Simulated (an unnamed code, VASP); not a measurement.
## TiAl3 in VASP and in the unnamed code

Contents of INCAR:

```
SYSTEM = TiAl3
PREC     = Accurate       ! precision mode
ENCUT    = 520            ! plane-wave cutoff, eV
EDIFF    = 1E-6           ! SCF threshold, eV
ISMEAR   = 0              ! smearing method
SIGMA    = 0.15           ! smearing width, eV
LREAL    = .False.        ! projectors in reciprocal space
LASPH    = .True.         ! aspherical terms in the spheres
NELM     = 80             ! most SCF steps
ALGO     = Fast           ! electronic algorithm
ISIF     = 2              ! what is computed and relaxed
LWAVE    = .False.        ! write WAVECAR
LCHARG   = .False.        ! write CHGCAR
GGA      = PE             ! functional
NBANDS   = 18             ! bands
```

File KPOINTS:

```
Automatic mesh
0
Gamma
  14 14 14
  0 0 0
```

POSCAR

```
TiAl3
1.0
   -1.9225789803      1.9225789803      4.3111351100
    1.9225789803     -1.9225789803      4.3111351100
    1.9225789803      1.9225789803     -4.3111351100
Ti Al
1 3
Direct
    0.0060467121     -0.0099379840     -0.0159846962
    0.4888660414      0.4730124819     -0.0158535595
    0.7502033495      0.2723090733      0.5221057238
    0.2502033495      0.7723090733      0.5221057238
```

Input for the unnamed code:

```yaml
crystal:
  lattice:
    - [-1.9225789803, 1.9225789803, 4.31113511]
    - [1.9225789803, -1.9225789803, 4.31113511]
    - [1.9225789803, 1.9225789803, -4.31113511]
  atoms:
    - { symbol: Ti, position: [0.0060467121, -0.009937984, -0.0159846962] }
    - { symbol: Al, position: [0.4888660414, 0.4730124819, -0.0158535595] }
    - { symbol: Al, position: [0.7502033495, 0.2723090733, 0.5221057238] }
    - { symbol: Al, position: [0.2502033495, 0.7723090733, 0.5221057238] }
basis:
  ecutwfc: 520.0
kpoints:
  mp_grid: { grid: [14, 14, 14] }
hamiltonian:
  xc: pbe
  pseudopotentials: { kind: paw, paw: { folder: soft_1 } }
scf:
  occupations: { method: gaussian, width: 0.15 }
output:
  forces: true
  stress: true
  eigenvalues: true
```

Change from the starting cell: mode 4 frozen in at -0.096 Å and mode 5 at -0.085 Å (largest displacements).

Alike in both runs: task single point; functional PBE; k mesh 14 × 14 × 14; occupations gaussian, width 0.15 eV; no spin polarisation.

|  | VASP | unnamed code |
| --- | --- | --- |
| version | VASP 6.6.1 | unnamed code |
| potentials or method | VASP PAW PBE potentials, release 64 (Ti_sv, Al) | scalar-relativistic, plane waves, PAW |
| plane-wave cutoff (eV) | 520 | 520 |
| valence electrons in the cell | 21 | 21 |

```tsv
	VASP	unnamed code	unnamed code less VASP
gap on the k mesh at the Fermi level (eV)	none	none	-
pressure (GPa)	0.6	0.6	0.00
traceless stress, the component that is largest in VASP (GPa)	-0.46	-0.46	0.000
rms of the force components (eV/Å)	0.294	0.293	-0.0003
```

Atom by atom the forces differ by 0.000 eV/Å (rms over components). A gap of «none» marks a metal or a gap that the smearing closes. With one functional, cell and mesh, what is left measures potentials, basis and numerics.

Time and hardware:

- unnamed code: 94 s of wall time on 2 threads of an Arm Neoverse N1, started by `dft run input.yaml --threads 2 --pin off --max-ram 4096MiB --backend cpu --events-out ev --progress --plain --runs-dir out`.

Each run was timed once on a host shared with other jobs, which can slow it. A time includes anything else that the run computed. The unnamed code was a development build.
